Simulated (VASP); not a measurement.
A run of VASP 6.6.1:

File INCAR:

```
SYSTEM = Ta
  PREC = Accurate
  ENCUT = 500
  EDIFF = 1E-6
  ISMEAR = -1
  SIGMA = 0.1
  LREAL = .False.
  LASPH = .True.
  NELM = 120
  ALGO = Normal
  ISIF = 2
  LWAVE = .False.
  LCHARG = .True.
  LELF = .True.
  LVHAR = .True.
  NBANDS = 12
  GGA_COMPAT = .False.
```

Contents of KPOINTS:

```
Automatic mesh
0
Gamma
  16 16 16
  0 0 0
```

Contents of POSCAR:

```
Ta
1.0
    0.0000000000      1.7470708616      1.7470708616
    1.7470708616      0.0000000000      1.7470708616
    1.7470708616      1.7470708616      0.0000000000
Ta
1
Direct
    0.0000000000      0.0000000000      0.0000000000
```

Potentials or basis: VASP PAW LDA potentials, release 64 (Ta_pv).

Launch:

```console
$ cat potpaw_LDA.64/Ta_pv/POTCAR > POTCAR
$ mpirun -np 1 vasp_std > vasp.out
```

Hardware: 1 thread of Intel Xeon 8481C, with other jobs on the host.

Estimate the wall time of this run.

Run time: 14 s on 1 thread of Intel Xeon 8481C, on a shared host, peak memory 0.13 GiB. Counts: scf iterations 11, k points 145.
